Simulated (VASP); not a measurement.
Input of a VASP 6.6.1 run:

The input INCAR:

```
PREC     = Accurate       # precision mode
ENCUT    = 600            # plane-wave cutoff, eV
EDIFF    = 1E-6           # SCF threshold, eV
ISMEAR   = 0              # smearing method
SIGMA    = 0.15           # smearing width, eV
LREAL    = False          # projectors in reciprocal space
LASPH    = True           # aspherical terms in the spheres
NELM     = 120            # most SCF steps
ALGO     = Normal         # electronic algorithm
ISIF     = 2              # what is computed and relaxed
LWAVE    = False          # write WAVECAR
LCHARG   = True           # write CHGCAR
GGA      = PE             # functional
LELF     = True           # ELF
LVHAR    = True         
NBANDS   = 46             # bands
GGA_COMPAT= False
```

The input KPOINTS:

```
regular mesh
0
Gamma
  3 3 1
```

File POSCAR:

```
Cd2TeO
1.0
    4.8551833959     -0.0000000030      0.0000000000
   -2.4275916953      4.2047121624      0.0000000000
    0.0000000000      0.0000000000      8.8560996187
Cd Te O
4 2 2
Direct
    0.3333333333      0.6666666667      0.9103698013
    0.6666666667      0.3333333333      0.4103698013
    0.3333333333      0.6666666667      0.5896301987
    0.6666666667      0.3333333333      0.0896301987
    0.0000000000      0.0000000000      0.0000000000
    0.0000000000      0.0000000000      0.5000000000
    0.3333333333      0.6666666667      0.2500000000
    0.6666666667      0.3333333333      0.7500000000
```

Potentials or basis: VASP PAW PBE potentials, release 64 (Cd, Te, O).

Launch:

```sh
$ cat potpaw_PBE.64/Cd/POTCAR potpaw_PBE.64/Te/POTCAR potpaw_PBE.64/O/POTCAR > POTCAR
$ mpirun -np 1 vasp_std > vasp.out
```

Estimate the band gap on the k mesh.

zero (bands 36 and 37 overlap by 0.31 eV).

Estimate the pressure.

0.1 GPa.

Predict the largest force.

0.041 eV/Å.

Stress tensor (GPa, compression positive):
```
0.02 0.00 0.00
0.00 0.02 0.00
0.00 0.00 0.41
```

Caveat: the k points lie up to 0.71 Å⁻¹ apart; semilocal functionals underestimate gaps, and a narrow one can read as zero; spin-orbit coupling is left out, which moves the levels of the heavy elements.

Time and hardware: the PBE single point behind this (8 atoms in its input) took 47 s of wall time on one MPI rank of Intel Xeon 8481C. The host was shared, so the time is rough.
